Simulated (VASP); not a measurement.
# NbTlTe4 (F-43m) in VASP: a series of runs

Runs on NbTlTe4. Level: PBE. Tasks: single point.

Everything below comes from runs of VASP 6.6.1. Logs are shortened: lines on timing, memory, paths and dates and some standing lists are left out, and cuts for length are marked.

### 1 The cell of the first run

It takes space group F-43m (No. 216, cubic). The conventional cell has a = 8.823 Å, b = 8.823 Å, c = 8.823 Å, α = 90.00°, β = 90.00°, γ = 90.00°. Nb (site symmetry -43m) has 12 Te at 3.66 Å and 4 Tl at 3.82 Å within 4.8 Å. Tl (site symmetry -43m) has 12 Te at 3.66 Å and 4 Nb at 3.82 Å within 4.8 Å. Within 4.1 Å of Te (site symmetry 3m) lie 6 Te at 3.09 to 3.15 Å and 3 Tl at 3.66 Å and 3 Nb at 3.66 Å.

The cell was generated, and may not be a known phase.

### 2 Single point, PBE

Input file INCAR:

```
SYSTEM = NbTlTe4
ALGO = Normal ; EDIFF = 1E-6
ENCUT = 500 ; GGA = PE
GGA_COMPAT = .False. ; ISIF = 2
ISMEAR = 0 ; LASPH = .True.
LCHARG = .False. ; LREAL = .False.
LWAVE = .False. ; NBANDS = 34
NELM = 120 ; PREC = Accurate
SIGMA = 0.1
```

Input file KPOINTS:

```
k-points
0
Gamma
  4 4 4
  0 0 0
```

Input file POSCAR:

```
NbTlTe4
1.0
    0.0000000000      4.4117026700      4.4117026700
    4.4117026700      0.0000000000      4.4117026700
    4.4117026700      4.4117026700      0.0000000000
Nb Tl Te
1 1 4
Direct
    0.2500000000      0.2500000000      0.2500000000
    0.0000000000      0.0000000000      0.0000000000
    0.1219371000      0.6260209700      0.6260209700
    0.6260209700      0.1219371000      0.6260209700
    0.6260209700      0.6260209700      0.1219371000
    0.6260209700      0.6260209700      0.6260209700
```

Potentials or basis: VASP PAW PBE potentials, release 64 (Nb_sv, Tl_d, Te).

On the command line:

```
$ cat potpaw_PBE.64/Nb_sv/POTCAR potpaw_PBE.64/Tl_d/POTCAR potpaw_PBE.64/Te/POTCAR > POTCAR
$ mpirun -np 1 vasp_std > vasp.out
```

OUTCAR:

```text
SYSTEM = NbTlTe4
   EDIFF = 1E-6
   ENCUT = 500
   GGA = PE
   ISIF = 2
   ISMEAR = 0
   LASPH = .True.
   LREAL = .False.
   NELM = 120
   PREC = Accurate

 ion  position               nearest neighbor table
   1  0.250  0.250  0.250-
   2  0.000  0.000  0.000-   3 3.66   4 3.66   5 3.66   6 3.66   6 3.66   6 3.66   3 3.66   4 3.66
                             4 3.66   3 3.66   5 3.66   5 3.66
   3  0.122  0.626  0.626-   4 3.09   5 3.09   6 3.09   6 3.15   5 3.15   4 3.15   2 3.66   2 3.66
                             2 3.66
   4  0.626  0.122  0.626-   3 3.09   5 3.09   6 3.09   5 3.15   6 3.15   3 3.15   2 3.66   2 3.66
                             2 3.66
   5  0.626  0.626  0.122-   3 3.09   4 3.09   6 3.09   6 3.15   4 3.15   3 3.15   2 3.66   2 3.66
                             2 3.66
   6  0.626  0.626  0.626-   3 3.09   4 3.09   5 3.09   5 3.15   4 3.15   3 3.15   2 3.66   2 3.66
                             2 3.66

  LATTYP: Found a face centered cubic cell.
 ALAT       =     8.8234053400

  Lattice vectors:

 A1 = (   0.0000000000,   4.4117026700,   4.4117026700)
 A2 = (   4.4117026700,   0.0000000000,   4.4117026700)
 A3 = (   4.4117026700,   4.4117026700,   0.0000000000)

Analysis of symmetry for initial positions (statically):
=====================================================================
 Subroutine PRICEL returns:
 Original cell was already a primitive cell.

 Routine SETGRP: Setting up the symmetry group for a
 face centered cubic supercell.

 Subroutine GETGRP returns: Found 24 space group operations
 (whereof 24 operations were pure point group operations)
 out of a pool of 48 trial point group operations.

The static configuration has the point symmetry T_d .

Analysis of symmetry for dynamics (positions and initial velocities):
=====================================================================
 Subroutine PRICEL returns:
 Original cell was already a primitive cell.

 Routine SETGRP: Setting up the symmetry group for a
 face centered cubic supercell.

 Subroutine GETGRP returns: Found 24 space group operations
 (whereof 24 operations were pure point group operations)
 out of a pool of 48 trial point group operations.

The dynamic configuration has the point symmetry T_d .

 Subroutine INISYM returns: Found 24 space group operations
 (whereof 24 operations are pure point group operations),
 and found     1 'primitive' translations

----------------------------------------------------------------------------------------

                                     Primitive cell

  volume of cell :     171.7310

  direct lattice vectors                    reciprocal lattice vectors
     0.000000000  4.411702670  4.411702670    -0.113334927  0.113334927  0.113334927
     4.411702670  0.000000000  4.411702670     0.113334927 -0.113334927  0.113334927
     4.411702670  4.411702670  0.000000000     0.113334927  0.113334927 -0.113334927

  length of vectors
     6.239089749  6.239089749  6.239089749     0.196301852  0.196301852  0.196301852

  position of ions in fractional coordinates (direct lattice)
     0.250000000  0.250000000  0.250000000
     0.000000000  0.000000000  0.000000000
     0.121937100  0.626020970  0.626020970
     0.626020970  0.121937100  0.626020970
     0.626020970  0.626020970  0.121937100
     0.626020970  0.626020970  0.626020970

  ion indices of the primitive-cell ions
   primitive index   ion index
                 1           1
                 2           2
                 3           3
                 4           4
                 5           5
                 6           6

----------------------------------------------------------------------------------------

 KPOINTS: k-points

Automatic generation of k-mesh.
 Grid dimensions read from file:
 generate k-points for:    4    4    4

 Generating k-lattice:

  Cartesian coordinates                     Fractional coordinates (reciprocal lattice)
    -0.028333732  0.028333732  0.028333732     0.250000000  0.000000000  0.000000000
     0.028333732 -0.028333732  0.028333732     0.000000000  0.250000000  0.000000000
     0.028333732  0.028333732 -0.028333732     0.000000000  0.000000000  0.250000000

  Length of vectors
     0.049075463  0.049075463  0.049075463

  Shift w.r.t. Gamma in fractional coordinates (k-lattice)
     0.000000000  0.000000000  0.000000000

 Subroutine IBZKPT returns following result:
 ===========================================

 Found      8 irreducible k-points:

 Following reciprocal coordinates:
            Coordinates               Weight
  0.000000  0.000000  0.000000      1.000000
  0.250000  0.000000  0.000000      8.000000
  0.500000  0.000000  0.000000      4.000000
  0.250000  0.250000  0.000000      6.000000
  0.500000  0.250000  0.000000     24.000000
 -0.250000  0.250000  0.000000     12.000000
  0.500000  0.500000  0.000000      3.000000
 -0.250000  0.500000  0.250000      6.000000
   k-points           NKPTS =      8   k-points in BZ     NKDIM =      8   number of bands    NBANDS=     34
   number of dos      NEDOS =    301   number of ions     NIONS =      6
   total plane-waves  NPLWV = 110592
   dimension x,y,z NGX =    48 NGY =   48 NGZ =   48
   dimension x,y,z NGXF=    96 NGYF=   96 NGZF=   96
   ions per type =               1   1   4
   NGX,Y,Z   is equivalent  to a cutoff of  12.79, 12.79, 12.79 a.u.
   NGXF,Y,Z  is equivalent  to a cutoff of  25.58, 25.58, 25.58 a.u.
 SYSTEM =  NbTlTe4
   PREC   = accura    normal or accurate (medium, high low for compatibility)
   ISTART =      0    job   : 0-new  1-cont  2-samecut
   ICHARG =      2    charge: 1-file 2-atom 10-const
   ISPIN  =      1    spin polarized calculation?
   LNONCOLLINEAR =      F non collinear calculations
   LSORBIT =      F    spin-orbit coupling
   LASPH  =      T    aspherical Exc in radial PAW
   ENCUT  =  500.0 eV  36.75 Ry    6.06 a.u.  11.38 11.38 11.38*2*pi/ulx,y,z
   NELM   =    120;   NELMIN=  2; NELMDL= -5     # of ELM steps
   EDIFF  = 0.1E-05   stopping-criterion for ELM
   LREAL  =      F    real-space projection
   EDIFFG = 0.1E-04   stopping-criterion for IOM
   NSW    =      0    number of steps for IOM
   IBRION =     -1    ionic relax: 0-MD 1-quasi-New 2-CG
   NFREE  =      0    steps in history (QN), initial steepest desc. (CG)
   ISIF   =      2    stress and relaxation
   ISYM   =      2    0-nonsym 1-usesym 2-fastsym
   POTIM  = 0.5000    time-step for ionic-motion
   TEBEG  =    0.0;   TEEND  =   0.0 temperature during run
   PSTRESS=    0.0 pullay stress
   NELECT =      50.0000    total number of electrons
   NUPDOWN=      -1.0000    fix difference up-down
   EMIN   =  10.00;   EMAX   =-10.00  energy-range for DOS
   EFERMI =   0.00;   METHOD = LEGACY
   ISMEAR =     0;   SIGMA  =   0.10  broadening in eV -4-tet -1-fermi 0-gaus
   EFERMI_NEDOS =   21; number of points for ismear=-14 and -15
   IALGO  =     38    algorithm
   IMIX   =      4    mixing-type and parameters
     AMIX     =   0.40;   BMIX     =  1.00
     AMIX_MAG =   1.60;   BMIX_MAG =  1.00
  volume/ion in A,a.u.               =      28.62       193.15
  Fermi-wavevector in a.u.,A,eV,Ry     =   1.085047  2.050442 16.018510  1.177327
  Thomas-Fermi vector in A             =   2.221152
   LORBIT       =      0    0 simple, 1 ext, 2 COOP (PROOUT), +10 PAW based schemes
   GGA     = PE    functional components
   LHFCALC =     F    Hartree Fock is set to
   AEXX    =    0.0000 exact exchange contribution
   IVDW    =     0    specifies the selected vdW correction
   LEPSILON=     F    determine dielectric tensor
   LRPA    =     F    only Hartree local field effects (RPA)
 non-spin polarized calculation
 Gauss-broadening in eV      SIGMA  =   0.10
  energy-cutoff  :      500.00
  volume of cell :      171.73
 maximum number of plane-waves:      4398
 NGX is ok and might be reduce to    48

 number of electron      49.9999999 magnetization

 Free energy of the ion-electron system (eV)
  ---------------------------------------------------
  ext. energy  EPLUGINS =         0.00000000
  ---------------------------------------------------
  free energy    TOTEN  =       -19.50719292 eV

  energy without entropy =      -19.43603881  energy(sigma->0) =      -19.47161587

 E-fermi :   7.9295     XC(G=0): -10.0428

 val. band max:        7.9183405784   @ k =   0.5000   0.0000   0.0000
 cond. band min:       7.9620626357   @ k =   0.5000   0.2500   0.0000
 fundamental gap:      0.0437220573
 Fermi energy:         7.9295143934

 k-point     1 :       0.0000    0.0000    0.0000
  band No.  band energies     occupation
      1     -47.8182      2.00000
      2     -23.8563      2.00000
      3     -23.8563      2.00000
      4     -23.8563      2.00000
      5      -6.5526      2.00000
      6      -3.5959      2.00000
[... 26 lines left out ...]
     33      10.1803      0.00000
     34      10.1803      0.00000

 k-point     2 :       0.2500    0.0000    0.0000
  band No.  band energies     occupation
      1     -47.8182      2.00000
      2     -23.8564      2.00000
      3     -23.8564      2.00000
      4     -23.8564      2.00000
      5      -6.3097      2.00000
      6      -3.8047      2.00000
[... 26 lines left out ...]
     33      10.4363      0.00000
     34      10.4367      0.00000

 k-point     3 :       0.5000    0.0000    0.0000
  band No.  band energies     occupation
      1     -47.8182      2.00000
      2     -23.8565      2.00000
      3     -23.8564      2.00000
      4     -23.8564      2.00000
      5      -5.9249      2.00000
      6      -4.5132      2.00000
[... 26 lines left out ...]
     33      10.3378      0.00000
     34      11.3642      0.00000
[... 112 lines left out ...]
 k-point     7 :       0.5000    0.5000    0.0000
  band No.  band energies     occupation
      1     -47.8182      2.00000
      2     -23.8565      2.00000
      3     -23.8564      2.00000
      4     -23.8564      2.00000
      5      -5.3876      2.00000
      6      -5.1745      2.00000
[... 26 lines left out ...]
     33      10.8877      0.00000
     34      11.2416      0.00000

 k-point     8 :      -0.2500    0.5000    0.2500
  band No.  band energies     occupation
      1     -47.8182      2.00000
      2     -23.8565      2.00000
      3     -23.8565      2.00000
      4     -23.8564      2.00000
      5      -5.3809      2.00000
      6      -5.1547      2.00000
[... 26 lines left out ...]
     33      10.3226      0.00000
     34      10.5466      0.00000

------------------------ aborting loop because EDIFF is reached ----------------------------------------

  FORCE on cell =-STRESS in cart. coord.  units (eV):
  Direction    XX          YY          ZZ          XY          YZ          ZX
  --------------------------------------------------------------------------------------
  -------------------------------------------------------------------------------------
  Total        1.6989244      1.6989244      1.6989244     -0.0000000     -0.0000000      0.0000000
  in kB       15.8502438     15.8502438     15.8502438     -0.0000000     -0.0000000      0.0000000
  external PRESSURE =      15.8502438 kB  Pullay stress =       0.0000000 kB

 VOLUME and BASIS-vectors are now :
 -----------------------------------------------------------------------------
  energy-cutoff  :      500.00
  volume of cell :      171.73
      direct lattice vectors                 reciprocal lattice vectors
     0.000000000  4.411702670  4.411702670    -0.113334927  0.113334927  0.113334927
     4.411702670  0.000000000  4.411702670     0.113334927 -0.113334927  0.113334927
     4.411702670  4.411702670  0.000000000     0.113334927  0.113334927 -0.113334927

 POSITION                                       TOTAL-FORCE (eV/Angst)
 -----------------------------------------------------------------------------------
      2.20585      2.20585      2.20585        -0.000000     -0.000000     -0.000000
      0.00000      0.00000      0.00000        -0.000000     -0.000000     -0.000000
      5.52364      3.29977      3.29977        -0.288759      0.288759      0.288759
      3.29977      5.52364      3.29977         0.288759     -0.288759      0.288759
      3.29977      3.29977      5.52364         0.288759      0.288759     -0.288759
      5.52364      5.52364      5.52364        -0.288759     -0.288759     -0.288759
 -----------------------------------------------------------------------------------
    total drift:                               -0.000024     -0.000024     -0.000024

  FREE ENERGIE OF THE ION-ELECTRON SYSTEM (eV)
  ---------------------------------------------------
  free  energy   TOTEN  =       -19.5071929244 eV

  energy  without entropy=      -19.4360388144  energy(sigma->0) =      -19.47161587
```

Wall time 82 s (1 thread of Intel Xeon (Emerald Rapids), shared host); peak memory 0.34 GiB.

Results:

| Property | Result |
| --- | --- |
| Free energy | -19.5072 eV |
| Pressure | 1.6 GPa |
| Largest force | 0.500 eV/Å |
| Band gap on the k mesh | zero (bands 25 and 26 overlap by 1.06 eV) |

Forces on the atoms (eV/Å):
```
Nb   0.000  0.000  0.000
Tl   0.000  0.000  0.000
Te  -0.289  0.289  0.289
Te   0.289 -0.289  0.289
Te   0.289  0.289 -0.289
Te  -0.289 -0.289 -0.289
```

Caveat: spin-orbit coupling is left out, which moves the levels of the heavy elements.

### 3 Single point, PBE, collinear spin

Input file INCAR:

```
  PREC = Accurate
  ENCUT = 500
  EDIFF = 1E-6
  ISMEAR = 0
  SIGMA = 0.1
  LREAL = F
  LASPH = T
  NELM = 200
  ALGO = Normal
  ISIF = 2
  LWAVE = F
  LCHARG = F
  ISPIN = 2
  MAGMOM = 1 0 0 0 0 0
  LORBIT = 11
  LMAXMIX = 4
  GGA = PE
  NBANDS = 38
  GGA_COMPAT = F
```

Input file KPOINTS:

```
regular mesh
0
Gamma
  4 4 4
```

POSCAR is that of step 2.

Potentials or basis: VASP PAW PBE potentials, release 64 (Nb_sv, Tl_d, Te).

On the command line:

```
$ cat potpaw_PBE.64/Nb_sv/POTCAR potpaw_PBE.64/Tl_d/POTCAR potpaw_PBE.64/Te/POTCAR > POTCAR
$ mpirun -np 1 vasp_std > vasp.out
```

OUTCAR:

```text
PREC = Accurate
   ENCUT = 500
   EDIFF = 1E-6
   ISMEAR = 0
   LREAL = F
   LASPH = T
   NELM = 200
   ISIF = 2
   ISPIN = 2
   LORBIT = 11
   GGA = PE

 ion  position               nearest neighbor table
   1  0.250  0.250  0.250-
   2  0.000  0.000  0.000-   3 3.66   4 3.66   5 3.66   6 3.66   6 3.66   6 3.66   3 3.66   4 3.66
                             4 3.66   3 3.66   5 3.66   5 3.66
   3  0.122  0.626  0.626-   4 3.09   5 3.09   6 3.09   6 3.15   5 3.15   4 3.15   2 3.66   2 3.66
                             2 3.66
   4  0.626  0.122  0.626-   3 3.09   5 3.09   6 3.09   5 3.15   6 3.15   3 3.15   2 3.66   2 3.66
                             2 3.66
[... 868 lines left out ...]
      2.20585      2.20585      2.20585        -0.000000     -0.000000     -0.000000
      0.00000      0.00000      0.00000         0.000000     -0.000000     -0.000000
      5.52364      3.29977      3.29977        -0.265309      0.265309      0.265309
      3.29977      5.52364      3.29977         0.265309     -0.265309      0.265309
      3.29977      3.29977      5.52364         0.265309      0.265309     -0.265309
      5.52364      5.52364      5.52364        -0.265309     -0.265309     -0.265309
 -----------------------------------------------------------------------------------
    total drift:                               -0.000024     -0.000024     -0.000024

  FREE ENERGIE OF THE ION-ELECTRON SYSTEM (eV)
  ---------------------------------------------------
  free  energy   TOTEN  =       -20.0709922996 eV

  energy  without entropy=      -20.0567009918  energy(sigma->0) =      -20.06384665

 total charge

# of ion       s       p       d       tot
------------------------------------------
    1        2.094   5.888   2.594  10.576
    2        1.242   0.252   9.657  11.152
    3        1.450   1.803   0.065   3.317
    4        1.450   1.803   0.065   3.317
    5        1.450   1.803   0.065   3.317
    6        1.450   1.803   0.065   3.317
--------------------------------------------------
tot          9.137  13.350  12.510  34.997

 magnetization (x)

# of ion       s       p       d       tot
------------------------------------------
    1        0.057   0.016   2.199   2.272
    2        0.005   0.043   0.004   0.052
    3       -0.001  -0.103   0.004  -0.101
    4       -0.001  -0.103   0.004  -0.101
    5       -0.001  -0.103   0.004  -0.101
    6       -0.001  -0.103   0.004  -0.101
--------------------------------------------------
tot          0.059  -0.355   2.217   1.922
```

It took 3 min on 1 thread of Intel Xeon (Emerald Rapids), shared host; peak memory 0.44 GiB.

Results:

```yaml
Free_energy: -20.0710 eV
Pressure: 3.7 GPa
Largest_force: 0.460 eV/Å
Net_moment: 2.93 μB per cell
Site_moments: Nb +2.27; Tl +0.05; Te -0.10 μB
Valence_electrons_inside_the_program's_atomic_spheres: Nb 10.58; Tl 11.15; Te 3.32
```

Forces in eV/Å, atoms in the order of the input:
```
Nb   0.000  0.000  0.000
Tl   0.000  0.000  0.000
Te  -0.265  0.265  0.265
Te   0.265 -0.265  0.265
Te   0.265  0.265 -0.265
Te  -0.265 -0.265 -0.265
```

Caveat: the cell stands under pressure; spin-orbit coupling is left out, which moves the levels of the heavy elements.

The gap in the log of VASP goes by the Fermi energy; the results here count the filled bands.